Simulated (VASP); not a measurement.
# Cr (I4/mmm) in VASP: a series of runs, part 2 of 2

VASP 6.6.1. The steps go on from the part before.

## Step 4: Single point, PBE

INCAR reads:

```
SYSTEM = Cr
ALGO = Fast ; EDIFF = 1E-6
ENCUT = 520 ; GGA = PE
ISIF = 2 ; ISMEAR = 0
LASPH = .TRUE. ; LCHARG = .FALSE.
LREAL = .FALSE. ; LWAVE = .FALSE.
NBANDS = 12 ; NELM = 100
PREC = Accurate ; SIGMA = 0.15
```

KPOINTS reads:

```
k-points
0
G
  26 26 26
  0 0 0
```

POSCAR reads:

```
Cr
1.0
   -1.3569269018      1.3569269018      1.6283122822
    1.3569269018     -1.3569269018      1.6283122822
    1.3569269018      1.3569269018     -1.6283122822
Cr
1
Direct
    0.0000000000      0.0000000000      0.0000000000
```

Potentials or basis: VASP PAW PBE potentials, release 64 (Cr_pv).

The run is started by

```bash
> cat potpaw_PBE.64/Cr_pv/POTCAR > POTCAR
> mpirun -np 1 vasp_std > vasp.out
```

OUTCAR:

```text
SYSTEM = Cr
   EDIFF = 1E-6
   ENCUT = 520
   GGA = PE
   ISIF = 2
   ISMEAR = 0
   LASPH = .TRUE.
   LREAL = .FALSE.
   NELM = 100
   PREC = Accurate

 ion  position               nearest neighbor table
   1  0.000  0.000  0.000-

  LATTYP: Found a body centered tetragonal cell.
 ALAT       =     2.7138538036
 C/A-ratio  =     1.2000000000

  Lattice vectors:

 A1 = (  -1.3569269018,   1.3569269018,   1.6283122822)
 A2 = (   1.3569269018,  -1.3569269018,   1.6283122822)
 A3 = (   1.3569269018,   1.3569269018,  -1.6283122822)

Analysis of symmetry for initial positions (statically):
=====================================================================
 Subroutine PRICEL returns:
 Original cell was already a primitive cell.

 Routine SETGRP: Setting up the symmetry group for a
 body centered tetragonal supercell.

 Subroutine GETGRP returns: Found 16 space group operations
 (whereof 16 operations were pure point group operations)
 out of a pool of 16 trial point group operations.

The static configuration has the point symmetry D_4h.

Analysis of symmetry for dynamics (positions and initial velocities):
=====================================================================
 Subroutine PRICEL returns:
 Original cell was already a primitive cell.

 Routine SETGRP: Setting up the symmetry group for a
 body centered tetragonal supercell.

 Subroutine GETGRP returns: Found 16 space group operations
 (whereof 16 operations were pure point group operations)
 out of a pool of 16 trial point group operations.

The dynamic configuration has the point symmetry D_4h.

 Subroutine INISYM returns: Found 16 space group operations
 (whereof 16 operations are pure point group operations),
 and found     1 'primitive' translations

----------------------------------------------------------------------------------------

                                     Primitive cell

  volume of cell :      11.9925

  direct lattice vectors                    reciprocal lattice vectors
    -1.356926902  1.356926902  1.628312282     0.000000000  0.368479687  0.307066406
     1.356926902 -1.356926902  1.628312282     0.368479687  0.000000000  0.307066406
     1.356926902  1.356926902 -1.628312282     0.368479687  0.368479687  0.000000000

  length of vectors
     2.516724483  2.516724483  2.516724483     0.479653059  0.479653059  0.521108971

  position of ions in fractional coordinates (direct lattice)
     0.000000000  0.000000000  0.000000000

  ion indices of the primitive-cell ions
   primitive index   ion index
                 1           1

----------------------------------------------------------------------------------------

 KPOINTS: k-points

Automatic generation of k-mesh.
 Grid dimensions read from file:
 generate k-points for:   26   26   26

 Generating k-lattice:

  Cartesian coordinates                     Fractional coordinates (reciprocal lattice)
     0.000000000  0.014172296  0.011810246     0.038461538  0.000000000  0.000000000
     0.014172296  0.000000000  0.011810246     0.000000000  0.038461538  0.000000000
     0.014172296  0.014172296  0.000000000     0.000000000  0.000000000  0.038461538

  Length of vectors
     0.018448195  0.018448195  0.020042653

  Shift w.r.t. Gamma in fractional coordinates (k-lattice)
     0.000000000  0.000000000  0.000000000

 Subroutine IBZKPT returns following result:
 ===========================================

 Found   1330 irreducible k-points:

 Following reciprocal coordinates:
            Coordinates               Weight
  0.000000  0.000000  0.000000      1.000000
  0.038462  0.000000  0.000000      8.000000
  0.076923  0.000000  0.000000      8.000000
  0.115385 -0.000000  0.000000      8.000000
  0.153846  0.000000  0.000000      8.000000
  0.192308  0.000000 -0.000000      8.000000
[... 16 lines left out ...]
  0.346154  0.038462  0.000000     16.000000
  0.384615  0.038462 -0.000000     16.000000
 [... further k-points ...]
   k-points           NKPTS =   1330   k-points in BZ     NKDIM =   1330   number of bands    NBANDS=     12
   number of dos      NEDOS =    301   number of ions     NIONS =      1
   total plane-waves  NPLWV =   8000
   dimension x,y,z NGX =    20 NGY =   20 NGZ =   20
   dimension x,y,z NGXF=    40 NGYF=   40 NGZF=   40
   ions per type =               1
   NGX,Y,Z   is equivalent  to a cutoff of  13.21, 13.21, 13.21 a.u.
   NGXF,Y,Z  is equivalent  to a cutoff of  26.42, 26.42, 26.42 a.u.
 SYSTEM =  Cr
   PREC   = accura    normal or accurate (medium, high low for compatibility)
   ISTART =      0    job   : 0-new  1-cont  2-samecut
   ICHARG =      2    charge: 1-file 2-atom 10-const
   ISPIN  =      1    spin polarized calculation?
   LNONCOLLINEAR =      F non collinear calculations
   LSORBIT =      F    spin-orbit coupling
   LASPH  =      T    aspherical Exc in radial PAW
   ENCUT  =  520.0 eV  38.22 Ry    6.18 a.u.   4.68  4.68  4.68*2*pi/ulx,y,z
   NELM   =    100;   NELMIN=  2; NELMDL= -5     # of ELM steps
   EDIFF  = 0.1E-05   stopping-criterion for ELM
   LREAL  =      F    real-space projection
   EDIFFG = 0.1E-04   stopping-criterion for IOM
   NSW    =      0    number of steps for IOM
   IBRION =     -1    ionic relax: 0-MD 1-quasi-New 2-CG
   NFREE  =      0    steps in history (QN), initial steepest desc. (CG)
   ISIF   =      2    stress and relaxation
   ISYM   =      2    0-nonsym 1-usesym 2-fastsym
   POTIM  = 0.5000    time-step for ionic-motion
   TEBEG  =    0.0;   TEEND  =   0.0 temperature during run
   PSTRESS=    0.0 pullay stress
   NELECT =      12.0000    total number of electrons
   NUPDOWN=      -1.0000    fix difference up-down
   EMIN   =  10.00;   EMAX   =-10.00  energy-range for DOS
   EFERMI =   0.00;   METHOD = LEGACY
   ISMEAR =     0;   SIGMA  =   0.15  broadening in eV -4-tet -1-fermi 0-gaus
   EFERMI_NEDOS =   21; number of points for ismear=-14 and -15
   IALGO  =     68    algorithm
   IMIX   =      4    mixing-type and parameters
     AMIX     =   0.40;   BMIX     =  1.00
     AMIX_MAG =   1.60;   BMIX_MAG =  1.00
  volume/ion in A,a.u.               =      11.99        80.93
  Fermi-wavevector in a.u.,A,eV,Ry     =   1.637439  3.094310 36.480015  2.681205
  Thomas-Fermi vector in A             =   2.728578
   LORBIT       =      0    0 simple, 1 ext, 2 COOP (PROOUT), +10 PAW based schemes
   GGA     = PE    functional components
   LHFCALC =     F    Hartree Fock is set to
   AEXX    =    0.0000 exact exchange contribution
   IVDW    =     0    specifies the selected vdW correction
   LEPSILON=     F    determine dielectric tensor
   LRPA    =     F    only Hartree local field effects (RPA)
 non-spin polarized calculation
 RMM-DIIS sequential band-by-band and
 Gauss-broadening in eV      SIGMA  =   0.15
  energy-cutoff  :      520.00
  volume of cell :       11.99
 maximum number of plane-waves:       332
   NGX =  9   NGY =  9   NGZ =  9

 number of electron      12.0000007 magnetization

 Free energy of the ion-electron system (eV)
  ---------------------------------------------------
  ext. energy  EPLUGINS =         0.00000000
  ---------------------------------------------------
  free energy    TOTEN  =        -9.30093253 eV

  energy without entropy =       -9.28644277  energy(sigma->0) =       -9.29368765

 E-fermi :  10.4262     XC(G=0): -13.4512

 val. band max:       10.4255865059   @ k =  -0.2308   0.5000   0.1923
 cond. band min:      10.4264147361   @ k =   0.4615   0.3846  -0.0000
 fundamental gap:      0.0008282302
 Fermi energy:        10.4261889897

 k-point     1 :       0.0000    0.0000    0.0000
  band No.  band energies     occupation
      1     -32.2729      2.00000
      2     -32.2729      2.00000
      3     -32.2719      2.00000
      4       2.7316      2.00000
      5       9.4268      2.00000
      6       9.4268      2.00000
      7      10.5919      0.11827
      8      10.6736      0.01968
      9      11.9193      0.00000
     10      17.5972      0.00000
     11      30.4896      0.00000
     12      33.9312      0.00000
[... 331 lines left out ...]
 k-point    24 :       0.3846    0.0385   -0.0000
  band No.  band energies     occupation
      1     -33.0164      2.00000
      2     -32.4530      2.00000
      3     -32.2950      2.00000
      4       6.2386      2.00000
      5       8.9372      2.00000
      6      10.0953      1.99819
      7      10.5935      0.11468
      8      12.0744      0.00000
      9      12.7601      0.00000
     10      17.5930      0.00000
     11      21.0592      0.00000
     12      28.5990      0.00000

 [... further k-points ...]

------------------------ aborting loop because EDIFF is reached ----------------------------------------

  FORCE on cell =-STRESS in cart. coord.  units (eV):
  Direction    XX          YY          ZZ          XY          YZ          ZX
  --------------------------------------------------------------------------------------
  -------------------------------------------------------------------------------------
  Total        0.4373619      0.4373619     -2.0457700      0.0000000      0.0000000      0.0000000
  in kB       58.4306820     58.4306820   -273.3108034      0.0000000      0.0000000      0.0000000
  external PRESSURE =     -52.1498132 kB  Pullay stress =       0.0000000 kB

 VOLUME and BASIS-vectors are now :
 -----------------------------------------------------------------------------
  energy-cutoff  :      520.00
  volume of cell :       11.99
      direct lattice vectors                 reciprocal lattice vectors
    -1.356926902  1.356926902  1.628312282     0.000000000  0.368479687  0.307066406
     1.356926902 -1.356926902  1.628312282     0.368479687  0.000000000  0.307066406
     1.356926902  1.356926902 -1.628312282     0.368479687  0.368479687  0.000000000

 POSITION                                       TOTAL-FORCE (eV/Angst)
 -----------------------------------------------------------------------------------
      0.00000      0.00000      0.00000        -0.000000     -0.000000     -0.000000
 -----------------------------------------------------------------------------------
    total drift:                                0.000000     -0.000000      0.000000

  FREE ENERGIE OF THE ION-ELECTRON SYSTEM (eV)
  ---------------------------------------------------
  free  energy   TOTEN  =        -9.3009325265 eV

  energy  without entropy=       -9.2864427707  energy(sigma->0) =       -9.29368765
```

OSZICAR:

```text
N       E                     dE             d eps       ncg     rms          rms(c)
DAV:   1     0.806874976214E+02    0.80687E+02   -0.71216E+03 32156   0.119E+03
DAV:   2    -0.975836226200E+01   -0.90446E+02   -0.87305E+02 32380   0.297E+02
DAV:   3    -0.109792546593E+02   -0.12209E+01   -0.12150E+01 36392   0.413E+01
DAV:   4    -0.109858785984E+02   -0.66239E-02   -0.66237E-02 34004   0.304E+00
DAV:   5    -0.109859605611E+02   -0.81963E-04   -0.81963E-04 35404   0.311E-01    0.123E+01
RMM:   6    -0.932800057038E+01    0.16580E+01   -0.42876E+00 34080   0.245E+01    0.198E+00
RMM:   7    -0.931084356953E+01    0.17157E-01   -0.79468E-02 35792   0.344E+00    0.104E+00
RMM:   8    -0.930183584952E+01    0.90077E-02   -0.11006E-02 37153   0.107E+00    0.270E-01
RMM:   9    -0.930092240559E+01    0.91344E-03   -0.25868E-03 36943   0.649E-01    0.389E-02
RMM:  10    -0.930093775767E+01   -0.15352E-04   -0.15741E-04 37862   0.189E-01    0.131E-02
RMM:  11    -0.930093198693E+01    0.57707E-05   -0.17385E-05 36660   0.617E-02    0.321E-03
RMM:  12    -0.930093252652E+01   -0.53959E-06   -0.33206E-06 28335   0.249E-02
   1 F= -.93009325E+01 E0= -.92936876E+01  d E =-.144898E-01
```

It took 3.2 min on 1 thread of AMD EPYC 7R43 (Zen 3), shared host; peak memory 0.25 GiB.

Results:

* Free energy: -9.3009 eV
* Pressure: -5.2 GPa
* Band gap on the k mesh: zero (band 6 reaches 12.62 eV, above the bottom of band 7 at 9.84 eV)

Stress tensor (GPa, compression positive):
```
  5.84   0.00   0.00
  0.00   5.84   0.00
  0.00   0.00 -27.33
```

Levels at points of the mesh, in eV from the Fermi level:
```tsv
k point	band 3	band 4	band 5	band 6	band 7	band 8	band 9	band 10
(0.00, 0.00, 0.00)	-42.70	-7.69	-1.00	-1.00	0.17	0.25	1.49	7.17
(0.50, 0.00, 0.00)	-42.72	-4.14	-1.59	0.08	0.68	1.81	2.53	7.16
(0.50, 0.50, 0.00)	-42.81	-4.29	-3.17	1.95	1.98	2.22	2.80	7.17
(0.50, 0.50, 0.50)	-43.13	-4.25	-3.75	2.20	2.49	2.49	6.33	7.17
```

Caveat: the run has no spin polarisation. Spin polarisation is off, so any magnetic state and its effect on volume and gap are missing.

## Step 5: Single point, PBE

INCAR reads:

```
  PREC = Accurate
  ENCUT = 520
  EDIFF = 1E-6
  ISMEAR = 0
  SIGMA = 0.15
  LREAL = False
  LASPH = True
  NELM = 80
  ALGO = Fast
  ISIF = 2
  LWAVE = False
  LCHARG = False
  GGA = PE
  NBANDS = 12
```

KPOINTS reads:

```
regular mesh
0
Gamma
  26 26 26
```

POSCAR reads:

```
Cr
1.0
   -1.5664576830      1.5664576830      1.2218369927
    1.5664576830     -1.5664576830      1.2218369927
    1.5664576830      1.5664576830     -1.2218369927
Cr
1
Direct
    0.0000000000      0.0000000000      0.0000000000
```

The run is started by

```bash
> cat potpaw_PBE.64/Cr_pv/POTCAR > POTCAR
> mpirun -np 1 vasp_std > vasp.out
```

Wall time 3.2 min (1 thread of AMD EPYC 7R43 (Zen 3), shared host); peak memory 0.25 GiB.

It converged, with:

```yaml
Free_energy: -9.1680 eV
Pressure: -1.9 GPa
Band_gap_on_the_k_mesh: zero (band 6 reaches 12.88 eV, above the bottom of band 7 at 9.31 eV)
```

Stress tensor (GPa, compression positive):
```
-11.73   0.00   0.00
  0.00 -11.73   0.00
  0.00   0.00  17.62
```

Levels at points of the mesh, in eV from the Fermi level:
| k point | band 3 | band 4 | band 5 | band 6 | band 7 | band 8 | band 9 | band 10 |
| --- | --- | --- | --- | --- | --- | --- | --- | --- |
| (0.00, 0.00, 0.00) | -42.42 | -7.67 | -1.97 | -0.40 | 0.35 | 0.35 | 1.83 | 7.27 |
| (0.50, 0.00, 0.00) | -42.78 | -4.17 | -2.83 | 0.90 | 2.20 | 2.51 | 2.72 | 7.26 |
| (0.50, 0.50, 0.00) | -42.56 | -4.09 | -0.47 | -0.34 | -0.28 | 0.84 | 2.70 | 7.25 |
| (0.50, 0.50, 0.50) | -42.72 | -4.33 | -3.70 | 2.45 | 2.45 | 2.66 | 7.26 | 7.50 |

Caveat: the run has no spin polarisation. Spin polarisation is off, so any magnetic state and its effect on volume and gap are missing.

## Step 6: Single point, PBE

INCAR reads:

```
PREC = Accurate
ENCUT = 520
EDIFF = 1E-7
ISMEAR = 0
SIGMA = 0.15
LREAL = F
LASPH = T
NELM = 100
ALGO = Fast
ISIF = 2
LWAVE = F
LCHARG = F
GGA = PE
NBANDS = 12
```

KPOINTS reads:

```
Automatic mesh
0
Gamma
  26 26 26
```

POSCAR reads:

```
Cr
1.0
   -1.3212015786      1.3212015786      1.7175620522
    1.3212015786     -1.3212015786      1.7175620522
    1.3212015786      1.3212015786     -1.7175620522
Cr
1
Direct
    0.0000000000      0.0000000000      0.0000000000
```

Potentials or basis: VASP PAW PBE potentials, release 64 (Cr_pv).

The run is started by

```bash
> cat potpaw_PBE.64/Cr_pv/POTCAR > POTCAR
> mpirun -np 1 vasp_std > vasp.out
```

Wall time 3.1 min (1 thread of AMD EPYC 7R43 (Zen 3), shared host); peak memory 0.25 GiB.

It converged, with:

```yaml
Free_energy: -9.1848 eV
Pressure: -3.2 GPa
Band_gap_on_the_k_mesh: zero (band 6 reaches 12.63 eV, above the bottom of band 7 at 9.84 eV)
```

Stress tensor (GPa, compression positive):
```
  4.44   0.00   0.00
  0.00   4.44   0.00
  0.00   0.00 -18.62
```

Levels at points of the mesh, in eV from the Fermi level:
| k point | band 2 | band 3 | band 4 | band 5 | band 6 | band 7 | band 8 | band 9 | band 10 | band 11 |
| --- | --- | --- | --- | --- | --- | --- | --- | --- | --- | --- |
| (0.00, 0.00, 0.00) | -42.52 | -42.50 | -7.56 | -0.73 | -0.73 | -0.05 | 0.76 | 1.53 | 7.37 | 19.79 |
| (0.50, 0.00, 0.00) | -42.67 | -42.56 | -3.97 | -1.06 | -0.21 | 0.74 | 2.19 | 2.55 | 7.36 | 9.18 |
| (0.50, 0.50, 0.00) | -42.81 | -42.71 | -4.15 | -3.22 | 2.30 | 2.40 | 2.89 | 2.92 | 7.37 | 11.51 |
| (0.50, 0.50, 0.50) | -42.88 | -42.88 | -4.14 | -3.46 | 2.33 | 2.70 | 2.70 | 4.98 | 7.37 | 13.80 |

Caveat: the run has no spin polarisation. Spin polarisation is off, so any magnetic state and its effect on volume and gap are missing.

## Step 7: Overview

```tsv
cell	further INCAR settings	gap on the mesh (eV)	pressure (GPa)
a = 2.559 Å, angles 101.5, 101.5, 126.9°, 1 atom	ALGO = Fast; EDIFF = 1e-06; NBANDS = 12	none	3.5
a = 2.512 Å, angles 105.4, 105.4, 118.0°, 1 atom	ALGO = Fast; EDIFF = 1e-07; NBANDS = 12	none	-5.5
a = 2.517 Å, angles 114.7, 114.7, 99.4°, 1 atom	ALGO = Fast; EDIFF = 1e-06; NBANDS = 12	none	-5.2
a = 2.530 Å, angles 103.5, 103.5, 122.2°, 1 atom	ALGO = Fast; EDIFF = 1e-06; NBANDS = 12	none	-1.9
a = 2.538 Å, angles 117.3, 117.3, 94.8°, 1 atom	ALGO = Fast; EDIFF = 1e-07; NBANDS = 12	none	-3.2
```

Alike in all rows: task single point; level PBE; potentials or basis VASP PAW PBE potentials, release 64 (Cr_pv); no spin polarisation; k mesh 26 × 26 × 26; cutoff (eV) 520; smearing gaussian 0.15 eV.

Caveats: the run has no spin polarisation.

Total energies depend on the potentials used, so only differences within one code and one set of settings carry meaning.
